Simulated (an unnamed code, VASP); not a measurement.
## TiCo3 in VASP and in the unnamed code

```
CELL_PARAMETERS angstrom
3.49810 0.00000 0.00000
0.00000 3.49810 0.00000
0.00000 0.00000 3.49810
ATOMIC_POSITIONS crystal
Co 0.50000 0.50000 0.00000
Co 0.50000 0.00000 0.50000
Co 0.00000 0.50000 0.50000
Ti 0.00000 0.00000 0.00000
```

Change from the starting cell: volume scaled by 0.94.

Alike in both runs: task single point; functional PBEsol; k mesh 8 × 8 × 8; occupations fermi-dirac, width 0.05 eV; collinear spin.

```csv
,VASP,unnamed code
version,VASP 6.6.1,unnamed code
potentials or method,"VASP PAW PBE potentials, release 64 (Co, Ti_sv), cutoff 520 eV","all-electron LAPW, scalar-relativistic"
```

|  | VASP | unnamed code | unnamed code less VASP |
| --- | --- | --- | --- |
| gap on the k mesh at the Fermi level (eV) | none | none | - |
| pressure (GPa) | 5.5 | 6.2 | +0.76 |
| net moment per atom (μB) | 0.10 | 0.12 | +0.014 |
| size of the moment on the site where the two differ most (μB) | 0.16 | 0.18 | +0.026 |

VASP's potentials were made for PBE, not for PBEsol. Site moments also hang on the region over which each program counts them. A gap of «none» marks a metal or a gap that the smearing closes. The unnamed code ran all-electron here, and VASP with PAW potentials.

Run times:

|  | VASP | unnamed code |
| --- | --- | --- |
| wall time | not given | 16 s |
| run on | 1 core | 4 threads |
| processor | Intel Xeon Platinum 8559C (Emerald Rapids) | Intel Xeon 6975P-C (Granite Rapids) |
| launch command | `mpirun -np 1 vasp_std > vasp.out` | `dft run input.yaml --threads 4 --pin off --max-ram 12288MiB --backend cpu --events-out ev --progress --plain --runs-dir out` |

Each time is that of a single run on a shared host, so it is rough. A run may also have computed things that aren't shown. The unnamed code was a development build. These times show the scale of the cost.
